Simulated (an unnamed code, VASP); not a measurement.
# Two plane-wave programs on Al2GaN3

```
CELL_PARAMETERS angstrom
0.00000 -3.12273 0.00000
3.12273 0.00000 0.00000
-1.56136 1.56136 6.60605
ATOMIC_POSITIONS crystal
Al 0.00173 0.00173 0.00347
Al 0.66493 0.66493 0.32987
N 0.74559 0.24559 0.49117
N 0.08333 0.58333 0.16667
N 0.42108 0.92108 0.84216
Ga 0.33333 0.33333 0.66667
```

Alike in both runs: functional r2SCAN; k mesh 10 × 10 × 10; occupations gaussian, width 0.02 eV; no spin polarisation.

The unnamed code relaxed the structure, and its values are those at the end. VASP's run is a single point on that final structure, the one shown.

|  | VASP | unnamed code |
| --- | --- | --- |
| version | VASP 6.6.1 | unnamed code |
| potentials or method | VASP PAW PBE potentials, release 64 (Al, N, Ga_d) | scalar-relativistic, plane waves, PAW |
| plane-wave cutoff (eV) | 520 | 500 |
| valence electrons in the cell | 34 | 34 |

VASP gave:

| Item | Value |
| --- | --- |
| gap on the k mesh at the Fermi level (eV) | 3.80 |
| least direct gap on the mesh (eV) | 3.80 |
| pressure (GPa) | 0.1 |
| rms of the force components (eV/Å) | 0.031 |

Estimate the unnamed code's values.

gap on the k mesh at the Fermi level (eV): 3.78; least direct gap on the mesh (eV): 3.78; pressure (GPa): 0.0; rms of the force components (eV/Å): 0.000.

VASP's potentials were made for PBE, not for r2SCAN. The functional is the same, so the differences come from potentials, cutoffs and numerics.

Time and hardware:

|  | unnamed code | VASP |
| --- | --- | --- |
| wall time | 40 s | not given |
| run on | 2 threads | 1 core |
| processor | Intel Xeon Gold 6455B (Sapphire Rapids) | Intel Xeon 8259CL |
| launch command | `dft run input.yaml --threads 2 --pin off --max-ram 5120MiB --backend cpu --events-out ev --progress --plain --runs-dir out` | `mpirun -np 1 vasp_std > vasp.out` |

Each time is that of a single run on a host shared with other jobs, which can slow it. The unnamed code's time covers its whole relaxation, of 5 steps. The unnamed code was a development build.
